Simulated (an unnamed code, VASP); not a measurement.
**One calculation of SnO2, two programs**

```
CELL_PARAMETERS angstrom
1.61709 0.93363 4.60857
-1.61709 0.93363 4.60857
0.00000 -1.86726 4.60857
ATOMIC_POSITIONS crystal
Sn 0.50000 0.50000 0.50000
O 0.23717 0.23717 0.23717
O 0.76283 0.76283 0.76283
```

Change from the starting cell: strain +0.000 along x and y, -0.040 along z, atoms carried along.

Alike in both runs: task single point; functional r2SCAN; k mesh 12 × 12 × 12; occupations gaussian, width 0.05 eV; no spin polarisation.

|  | VASP | unnamed code |
| --- | --- | --- |
| version | VASP 6.6.1 | unnamed code |
| potentials or method | VASP PAW PBE potentials, release 64 (Sn_d, O) | scalar-relativistic, plane waves, PAW |
| plane-wave cutoff (eV) | 520 | 500 |
| valence electrons in the cell | 26 | 26 |

```tsv
	VASP	unnamed code	unnamed code less VASP
gap on the k mesh at the Fermi level (eV)	2.44	2.44	+0.003
least direct gap on the mesh (eV)	2.55	2.55	0.000
pressure (GPa)	-2.8	-3.8	-1.00
traceless stress, the component that is largest in VASP (GPa)	1.18	1.84	+0.656
rms of the force components (eV/Å)	0.003	0.035	+0.0315
```

VASP's potentials were made for PBE, not for r2SCAN. Atom by atom the forces differ by 0.038 eV/Å (rms over components).

How long it took:

- unnamed code: 12 s of wall time on 1 thread of an Intel Xeon at 2.7 GHz, started by `dft run input.yaml --threads 1 --pin off --max-ram 2560MiB --backend cpu --events-out ev --progress --plain --runs-dir out`.

Each run was timed once on a host shared with other jobs, which can slow it. A time includes anything else that the run computed. The unnamed code was a development build. These times show the scale of the cost.
